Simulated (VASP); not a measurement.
# InP3 (P1) in VASP: a series of runs

Runs on InP3. Level: PBEsol. Tasks: single point.

Program: VASP 6.6.1. These are calculated values, not measurements. Logs are shortened: lines on timing, memory, paths and dates and some standing lists are left out, and cuts for length are marked.

### 1 The cell of the first run

The typed cell holds 8 atoms: a = 5.446 Å, b = 5.452 Å, c = 5.402 Å, α = 87.69°, β = 87.45°, γ = 85.91°.

### 2 Single point, PBEsol (atoms moved at random and the cell strained at random)

Input file INCAR:

```
PREC = Accurate
ENCUT = 520
EDIFF = 1E-6
ISMEAR = 0
SIGMA = 0.1
LREAL = F
LASPH = T
NELM = 80
ALGO = Normal
ISIF = 2
LWAVE = F
LCHARG = T
GGA = PS
LELF = T
LVHAR = T
NBANDS = 38
```

Input file KPOINTS:

```
regular mesh
0
Gamma
  6 6 6
```

Input file POSCAR:

```
InP3
1.0
    3.7112249298      2.2049459862      3.3208411059
   -3.7151252687      2.2166837852      3.3175896774
    0.0082150627     -4.3148420407      3.2495249514
In P
2 6
Direct
    0.2917556825      0.2942529914      0.2842285929
    0.7255756535      0.7059025913      0.7395448440
    0.8066857605      0.2398615404      0.7868970146
    0.8136089673      0.7802017762      0.2184583200
    0.2600037151      0.7757630958      0.8034284740
    0.2314312501      0.7739550319      0.1707500788
    0.7350736823      0.1721310496      0.1975713526
    0.1960517913      0.2018682903      0.7690993099
```

Potentials or basis: VASP PAW PBE potentials, release 64 (In_d, P).

On the command line:

```bash
cat potpaw_PBE.64/In_d/POTCAR potpaw_PBE.64/P/POTCAR > POTCAR
mpirun -np 1 vasp_std > vasp.out
```

OUTCAR:

```text
PREC = Accurate
   ENCUT = 520
   EDIFF = 1E-6
   ISMEAR = 0
   LREAL = F
   LASPH = T
   NELM = 80
   ISIF = 2
   GGA = PS

 ion  position               nearest neighbor table
   1  0.292  0.294  0.284-   7 2.49   6 2.66   8 2.68   8 2.92   6 2.97   7 3.21
   2  0.726  0.706  0.740-   5 2.55   3 2.55   4 2.70   4 2.85   3 3.00   5 3.00   6 3.49
   3  0.807  0.240  0.787-   8 2.11   7 2.26   2 2.55   2 3.00
   4  0.814  0.780  0.218-   7 2.15   6 2.28   2 2.70   2 2.85
   5  0.260  0.776  0.803-   6 1.98   8 2.33   2 2.55   2 3.00
   6  0.231  0.774  0.171-   5 1.98   4 2.28   1 2.66   1 2.97   2 3.49
   7  0.735  0.172  0.198-   4 2.15   3 2.26   1 2.49   1 3.21
   8  0.196  0.202  0.769-   3 2.11   5 2.33   1 2.68   1 2.92

  Warning from LATTYP: Got some problem with cell dimensions!
  Tried to take original basis but could not verify dimensions!
  LATTYP: Found a triclinic cell.
 ALAT       =     5.4463715382
 B/A-ratio  =     1.3635427062
 C/A-ratio  =     1.8156185695
 COS(alpha) =     0.0008570639
 COS(beta)  =     0.6143682997
 COS(gamma) =     0.6810385235

  Lattice vectors:

 A1 = (  -3.7112249298,  -2.2049459862,  -3.3208411059)
 A2 = (  -7.4263501985,   0.0117377990,  -0.0032514285)
 A3 = (  -0.0043147238,  -0.1067877307,  -9.8879557347)

Analysis of symmetry for initial positions (statically):
=====================================================================
 Subroutine PRICEL returns:
 Original cell was already a primitive cell.

 Routine SETGRP: Setting up the symmetry group for a
 triclinic supercell.

 Subroutine GETGRP returns: Found  1 space group operations
 (whereof  1 operations were pure point group operations)
 out of a pool of  2 trial point group operations.

The static configuration has the point symmetry C_1 .

Analysis of symmetry for dynamics (positions and initial velocities):
=====================================================================
 Subroutine PRICEL returns:
 Original cell was already a primitive cell.

 Routine SETGRP: Setting up the symmetry group for a
 triclinic supercell.

 Subroutine GETGRP returns: Found  1 space group operations
 (whereof  1 operations were pure point group operations)
 out of a pool of  2 trial point group operations.

The dynamic configuration has the point symmetry C_1 .

 Subroutine INISYM returns: Found  1 space group operations
 (whereof  1 operations are pure point group operations),
 and found     1 'primitive' translations

----------------------------------------------------------------------------------------

                                     Primitive cell

  volume of cell :     159.7106

  direct lattice vectors                    reciprocal lattice vectors
     3.711224930  2.204945986  3.320841106     0.134731497  0.075759833  0.100256158
    -3.715125269  2.216683785  3.317589677    -0.134580518  0.075339014  0.100378220
     0.008215063 -4.314842041  3.249524951    -0.000288951 -0.154339576  0.102800098

  length of vectors
     5.446371538  5.451811078  5.401605477     0.184237417  0.184020841  0.185441765

  position of ions in fractional coordinates (direct lattice)
     0.291755683  0.294252991  0.284228593
     0.725575654  0.705902591  0.739544844
     0.806685761  0.239861540  0.786897015
     0.813608967  0.780201776  0.218458320
     0.260003715  0.775763096  0.803428474
     0.231431250  0.773955032  0.170750079
     0.735073682  0.172131050  0.197571353
     0.196051791  0.201868290  0.769099310

  ion indices of the primitive-cell ions
   primitive index   ion index
                 1           1
                 2           2
                 3           3
                 4           4
                 5           5
                 6           6
                 7           7
                 8           8

----------------------------------------------------------------------------------------

 KPOINTS: regular mesh

Automatic generation of k-mesh.
 Grid dimensions read from file:
 generate k-points for:    6    6    6

 Generating k-lattice:

  Cartesian coordinates                     Fractional coordinates (reciprocal lattice)
     0.022455249  0.012626639  0.016709360     0.166666667  0.000000000 -0.000000000
    -0.022430086  0.012556502  0.016729703    -0.000000000  0.166666667 -0.000000000
    -0.000048159 -0.025723263  0.017133350    -0.000000000  0.000000000  0.166666667

  Length of vectors
     0.030706236  0.030670140  0.030906961

  Shift w.r.t. Gamma in fractional coordinates (k-lattice)
     0.000000000  0.000000000  0.000000000

 Subroutine IBZKPT returns following result:
 ===========================================

 Found    112 irreducible k-points:

 Following reciprocal coordinates:
            Coordinates               Weight
  0.000000  0.000000  0.000000      1.000000
  0.166667  0.000000  0.000000      2.000000
  0.333333 -0.000000  0.000000      2.000000
  0.500000 -0.000000  0.000000      1.000000
 -0.000000  0.166667  0.000000      2.000000
  0.166667  0.166667  0.000000      2.000000
[... 16 lines left out ...]
  0.333333  0.000000  0.166667      2.000000
  0.500000 -0.000000  0.166667      2.000000
 [... further k-points ...]
   k-points           NKPTS =    112   k-points in BZ     NKDIM =    112   number of bands    NBANDS=     38
   number of dos      NEDOS =    301   number of ions     NIONS =      8
   total plane-waves  NPLWV =  70560
   dimension x,y,z NGX =    42 NGY =   42 NGZ =   40
   dimension x,y,z NGXF=    84 NGYF=   84 NGZF=   80
   ions per type =               2   6
   NGX,Y,Z   is equivalent  to a cutoff of  12.82, 12.81, 12.31 a.u.
   NGXF,Y,Z  is equivalent  to a cutoff of  25.64, 25.61, 24.62 a.u.
 SYSTEM =  unknown system
   PREC   = accura    normal or accurate (medium, high low for compatibility)
   ISTART =      0    job   : 0-new  1-cont  2-samecut
   ICHARG =      2    charge: 1-file 2-atom 10-const
   ISPIN  =      1    spin polarized calculation?
   LNONCOLLINEAR =      F non collinear calculations
   LSORBIT =      F    spin-orbit coupling
   LASPH  =      T    aspherical Exc in radial PAW
   ENCUT  =  520.0 eV  38.22 Ry    6.18 a.u.  10.13 10.14 10.04*2*pi/ulx,y,z
   NELM   =     80;   NELMIN=  2; NELMDL= -5     # of ELM steps
   EDIFF  = 0.1E-05   stopping-criterion for ELM
   LREAL  =      F    real-space projection
   EDIFFG = 0.1E-04   stopping-criterion for IOM
   NSW    =      0    number of steps for IOM
   IBRION =     -1    ionic relax: 0-MD 1-quasi-New 2-CG
   NFREE  =      0    steps in history (QN), initial steepest desc. (CG)
   ISIF   =      2    stress and relaxation
   ISYM   =      2    0-nonsym 1-usesym 2-fastsym
   POTIM  = 0.5000    time-step for ionic-motion
   TEBEG  =    0.0;   TEEND  =   0.0 temperature during run
   PSTRESS=    0.0 pullay stress
   NELECT =      56.0000    total number of electrons
   NUPDOWN=      -1.0000    fix difference up-down
   EMIN   =  10.00;   EMAX   =-10.00  energy-range for DOS
   EFERMI =   0.00;   METHOD = LEGACY
   ISMEAR =     0;   SIGMA  =   0.10  broadening in eV -4-tet -1-fermi 0-gaus
   EFERMI_NEDOS =   21; number of points for ismear=-14 and -15
   IALGO  =     38    algorithm
   IMIX   =      4    mixing-type and parameters
     AMIX     =   0.40;   BMIX     =  1.00
     AMIX_MAG =   1.60;   BMIX_MAG =  1.00
  volume/ion in A,a.u.               =      19.96       134.72
  Fermi-wavevector in a.u.,A,eV,Ry     =   1.154409  2.181516 18.131935  1.332660
  Thomas-Fermi vector in A             =   2.291045
   LORBIT       =      0    0 simple, 1 ext, 2 COOP (PROOUT), +10 PAW based schemes
   GGA     = PS    functional components
   LHFCALC =     F    Hartree Fock is set to
   AEXX    =    0.0000 exact exchange contribution
   IVDW    =     0    specifies the selected vdW correction
   LEPSILON=     F    determine dielectric tensor
   LRPA    =     F    only Hartree local field effects (RPA)
 non-spin polarized calculation
 Gauss-broadening in eV      SIGMA  =   0.10
  energy-cutoff  :      520.00
  volume of cell :      159.71
 maximum number of plane-waves:      4327
 NGX is ok and might be reduce to    42
   NGX = 21   NGY = 21   NGZ = 21

 number of electron      56.0000003 magnetization

 Free energy of the ion-electron system (eV)
  ---------------------------------------------------
  ext. energy  EPLUGINS =         0.00000000
  ---------------------------------------------------
  free energy    TOTEN  =       -40.45356276 eV

  energy without entropy =      -40.44745373  energy(sigma->0) =      -40.45050825

 E-fermi :   6.6388     XC(G=0): -10.2796

 val. band max:        6.6350750995   @ k =   0.5000   0.5000   0.3333
 cond. band min:       6.6388765612   @ k =   0.3333   0.3333   0.5000
 fundamental gap:      0.0038014618
 Fermi energy:         6.6387731078

 k-point     1 :       0.0000    0.0000    0.0000
  band No.  band energies     occupation
      1      -7.9628      2.00000
      2      -7.8470      2.00000
      3      -7.8231      2.00000
      4      -7.7482      2.00000
      5      -7.6933      2.00000
      6      -7.6519      2.00000
[... 30 lines left out ...]
     37      12.9055      0.00000
     38      13.4254      0.00000

 k-point     2 :       0.1667    0.0000    0.0000
  band No.  band energies     occupation
      1      -7.9876      2.00000
      2      -7.8448      2.00000
      3      -7.7606      2.00000
      4      -7.7341      2.00000
      5      -7.6902      2.00000
      6      -7.6473      2.00000
[... 30 lines left out ...]
     37      12.0477      0.00000
     38      12.7662      0.00000
[... 859 lines left out ...]
     37      11.5528      0.00000
     38      12.2551      0.00000

 k-point    24 :       0.5000   -0.0000    0.1667
  band No.  band energies     occupation
      1      -7.9977      2.00000
      2      -7.8084      2.00000
      3      -7.7436      2.00000
      4      -7.7215      2.00000
      5      -7.6732      2.00000
      6      -7.6438      2.00000
[... 30 lines left out ...]
     37      11.7613      0.00000
     38      12.1523      0.00000

 [... further k-points ...]

------------------------ aborting loop because EDIFF is reached ----------------------------------------

  FORCE on cell =-STRESS in cart. coord.  units (eV):
  Direction    XX          YY          ZZ          XY          YZ          ZX
  --------------------------------------------------------------------------------------
  -------------------------------------------------------------------------------------
  Total        2.0018626      2.6143066      2.6208797      1.3893840     -2.0763523      1.2955154
  in kB       20.0821953     26.2260831     26.2920227     13.9379598    -20.8294577     12.9962932
  external PRESSURE =      24.2001004 kB  Pullay stress =       0.0000000 kB

 VOLUME and BASIS-vectors are now :
 -----------------------------------------------------------------------------
  energy-cutoff  :      520.00
  volume of cell :      159.71
      direct lattice vectors                 reciprocal lattice vectors
     3.711224930  2.204945986  3.320841106     0.134731497  0.075759833  0.100256158
    -3.715125269  2.216683785  3.317589677    -0.134580518  0.075339014  0.100378220
     0.008215063 -4.314842041  3.249524951    -0.000288951 -0.154339576  0.102800098

 POSITION                                       TOTAL-FORCE (eV/Angst)
 -----------------------------------------------------------------------------------
     -0.00808      0.06917      2.86869        -0.649610     -0.490940     -0.587085
      0.07633     -0.02640      7.15459         0.025046      0.981783      0.175913
      2.10914     -1.08494      6.03168        -0.175062     -0.838010     -1.108565
      0.12273      2.58081      6.00014         0.298810     -0.691775      0.377721
     -1.91052     -1.17375      6.04786        -0.843795      3.039857     -1.929494
     -2.01504      1.48915      3.89107        -0.194644     -3.608838      1.549958
      2.09016      1.14987      3.65414         0.513306      1.049920      1.286360
     -0.01606     -2.43878      3.81998         1.025949      0.558003      0.235191
 -----------------------------------------------------------------------------------
    total drift:                               -0.000028      0.000402      0.000191

  FREE ENERGIE OF THE ION-ELECTRON SYSTEM (eV)
  ---------------------------------------------------
  free  energy   TOTEN  =       -40.4535627634 eV

  energy  without entropy=      -40.4474537329  energy(sigma->0) =      -40.45050825
```

Run time: 12 min. Hardware: 1 thread of Intel Xeon Platinum 8488C (Sapphire Rapids), shared host; peak memory 0.6 GiB.

What came out:

```
Free energy            : -40.4536 eV
Pressure               : 2.4 GPa
Largest force          : 3.932 eV/Å
Band gap on the k mesh : zero (band 28 reaches 6.92 eV, above the bottom of band 29 at 6.41 eV)
```

Forces on the atoms (eV/Å):
```
In  -0.650 -0.491 -0.587
In   0.025  0.982  0.176
P   -0.175 -0.838 -1.109
P    0.299 -0.692  0.378
P   -0.844  3.040 -1.929
P   -0.195 -3.609  1.550
P    0.513  1.050  1.286
P    1.026  0.558  0.235
```

Caveat: the cell differs from its parent crystal (atoms moved at random and the cell strained at random); the PAW data sets were made with another functional, which shifts forces and pressure a little; spin-orbit coupling is left out, which moves the levels of the heavy elements.

### 3 Single point, PBEsol

Input file INCAR:

```
SYSTEM = InP3
PREC = Accurate
ENCUT = 520
EDIFF = 1E-6
ISMEAR = 0
SIGMA = 0.1
LREAL = .False.
LASPH = .True.
NELM = 60
ALGO = Normal
ISIF = 2
LWAVE = .False.
LCHARG = .False.
GGA = PS
NBANDS = 38
```

Input file KPOINTS:

```
regular mesh
0
Gamma
  4 4 4
  0 0 0
```

POSCAR is that of step 2.

Potentials or basis: VASP PAW PBE potentials, release 64 (In_d, P).

On the command line:

```bash
cat potpaw_PBE.64/In_d/POTCAR potpaw_PBE.64/P/POTCAR > POTCAR
mpirun -np 1 vasp_std > vasp.out
```

Run time: 3.5 min. Hardware: 1 thread of Intel Xeon 6975P-C, shared host; peak memory 0.34 GiB.

It converged, with:

* Free energy: -40.4102 eV
* Pressure: 2.4 GPa
* Largest force: 3.903 eV/Å
* Band gap on the k mesh: zero (band 28 reaches 6.88 eV, above the bottom of band 29 at 6.41 eV)

Forces on the atoms (eV/Å):
```
In  -0.620 -0.474 -0.604
In   0.007  0.945  0.186
P   -0.192 -0.878 -1.136
P    0.253 -0.652  0.314
P   -0.804  3.045 -1.912
P   -0.181 -3.557  1.596
P    0.491  1.038  1.266
P    1.045  0.534  0.290
```

Stress tensor (GPa, compression positive):
```
 1.99  1.53  1.45
 1.53  2.40 -1.95
 1.45 -1.95  2.91
```

Levels at points of the mesh, in eV from the Fermi level:
| k point | band 25 | band 26 | band 27 | band 28 | band 29 | band 30 | band 31 | band 32 |
| --- | --- | --- | --- | --- | --- | --- | --- | --- |
| (0.00, 0.00, 0.00) | -2.21 | -1.88 | -0.95 | -0.71 | -0.33 | -0.06 | 1.47 | 1.90 |
| (0.50, 0.00, 0.00) | -2.28 | -1.60 | -1.41 | -1.20 | -0.01 | 1.88 | 2.49 | 2.85 |
| (0.00, 0.50, 0.00) | -2.38 | -1.64 | -1.08 | -0.92 | 0.20 | 2.12 | 2.39 | 2.73 |
| (0.50, 0.50, 0.00) | -1.70 | -1.04 | -0.89 | -0.24 | 0.82 | 0.98 | 2.29 | 2.63 |
| (0.00, 0.00, 0.50) | -2.78 | -1.50 | -1.37 | -0.50 | 0.77 | 2.08 | 2.74 | 3.06 |
| (0.50, 0.00, 0.50) | -1.56 | -1.07 | -0.61 | -0.19 | 1.18 | 1.34 | 2.47 | 2.64 |
| (0.00, 0.50, 0.50) | -1.36 | -0.67 | -0.60 | -0.01 | 1.31 | 1.41 | 2.18 | 2.59 |
| (0.50, 0.50, 0.50) | -0.42 | -0.28 | 0.03 | 0.13 | 1.09 | 1.35 | 1.60 | 1.79 |

Caveat: the PAW data sets were made with another functional, which shifts forces and pressure a little; spin-orbit coupling is left out, which moves the levels of the heavy elements.
